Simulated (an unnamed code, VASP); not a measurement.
**Two plane-wave programs on Ba4YW**

```
CELL_PARAMETERS angstrom
5.51599 0.00000 0.00000
0.00000 5.51599 0.00000
0.00000 0.00000 7.77828
ATOMIC_POSITIONS crystal
Ba 0.50000 0.00000 0.74904
Ba 0.00000 0.50000 0.25096
Ba 0.50000 0.00000 0.25096
Ba 0.00000 0.50000 0.74904
Y 0.50000 0.50000 0.50000
W 0.00000 0.00000 0.00000
```

Change from the starting cell: species swapped into the Mg4SiGe type (P4/mmm, No. 123).

Alike in both runs: task relaxation of cell and atoms; functional PBE; k mesh 4 × 4 × 2; occupations gaussian, width 0.1 eV; no spin polarisation.

|  | VASP | unnamed code |
| --- | --- | --- |
| version | VASP 6.6.1 | unnamed code |
| potentials or method | VASP PAW PBE potentials, release 64 (Ba_sv, Y_sv, W_sv), cutoff 600 eV | scalar-relativistic, plane waves, PAW |
| valence electrons in the cell | 65 | 65 |

The unnamed code gave:

* gap on the k mesh at the Fermi level, each at its own relaxed structure (eV): none
* relaxed volume (Å³/atom): 47.78
* relaxed length of the cell vector where the two differ most in proportion (Å): 9.471

Question: Which values does VASP return?

Answer: gap on the k mesh at the Fermi level, each at its own relaxed structure (eV): none; relaxed volume (Å³/atom): 48.61; relaxed length of the cell vector where the two differ most in proportion (Å): 9.579.

A gap of «none» marks a metal or a gap that the smearing closes.

The k mesh is coarse, so the values compare programs but aren't converged. Neither program's run includes spin-orbit coupling. Noted on VASP's run: the volume moved by over 15 %.

Time and hardware:

- unnamed code: 44 s of wall time on 1 thread of an Intel Xeon 6975P-C (Granite Rapids), started by `dft run input.yaml --threads 1 --pin off --max-ram 2560MiB --backend cpu --events-out ev --progress --plain --runs-dir out`.

Each run was timed once on a shared host, so it is rough. The unnamed code's time covers its whole relaxation, of 7 steps. The unnamed code was a development build.
